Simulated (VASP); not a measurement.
Set up this calculation in VASP 6.6.1, as the native input.

* Task: single point
* Functional: PBE
* Dispersion: D3(BJ)
* Potentials or basis: VASP PAW PBE potentials, release 64 (In_d, As)
* Cutoff: 400 eV
* k mesh: 6 × 6 × 1
* Occupations: gaussian, width 0.05 eV
* Spin: no spin polarisation
* Dipole correction: yes
* Further INCAR settings: ALGO = Normal; EDIFF = 1e-06; NBANDS = 26; NELMDL = -8

The structure of InAs lies in POSCAR:

```
InAs
1.0
    4.3353545871      0.0000000000      0.0000000000
   -2.1676772936      3.7545272069      0.0000000000
    0.0000000000      0.0000000000     18.8390631830
In As
2 2
Direct
    0.3333333333      0.6666666667      0.2836066678
    0.7777777778      0.7777777778      0.4590411037
    0.6666666667      0.3333333333      0.2388653807
    0.4444444444      1.1111111111      0.4025182000
```

This cell differs from its parent crystal: layers slid over each other, then relaxed in part.

One way to write it, as run:

INCAR

```
SYSTEM = InAs
ALGO     = Normal         ! electronic algorithm
DIPOL    = 0.5 0.5 0.346
EDIFF    = 1E-6           ! SCF threshold, eV
ENCUT    = 400            ! plane-wave cutoff, eV
GGA      = PE             ! functional
GGA_COMPAT= .FALSE.      
IDIPOL   = 3            
ISIF     = 2              ! what is computed and relaxed
ISMEAR   = 0              ! smearing method
IVDW     = 12             ! dispersion correction
LASPH    = .TRUE.         ! aspherical terms in the spheres
LCHARG   = .FALSE.        ! write CHGCAR
LDIPOL   = .TRUE.       
LREAL    = .FALSE.        ! projectors in reciprocal space
LWAVE    = .FALSE.        ! write WAVECAR
NBANDS   = 26             ! bands
NELM     = 120            ! most SCF steps
NELMDL   = -8           
PREC     = Accurate       ! precision mode
SIGMA    = 0.05           ! smearing width, eV
```

KPOINTS

```
k-points
0
G
  6 6 1
  0 0 0
```

Potentials or basis: VASP PAW PBE potentials, release 64 (In_d, As).

The run is started by

```console
$ cat potpaw_PBE.64/In_d/POTCAR potpaw_PBE.64/As/POTCAR > POTCAR
$ mpirun -np 1 vasp_std > vasp.out
```

It gave:

```json
{
  "Largest force": "0.336 eV/Å",
  "Band gap on the k mesh": "zero (bands 18 and 19 overlap by 0.14 eV)",
  "Dispersion energy per atom": "-0.221 eV"
}
```

Caveat: the cell differs from its parent crystal (layers slid over each other, then relaxed in part); spin-orbit coupling is left out, which moves the levels of the heavy elements.

It took 2.8 min on 1 thread of Intel(R) Xeon(R) Platinum 8375C CPU @ 2.90GHz (Ice Lake), with other jobs on the host, peak memory 0.36 GiB.
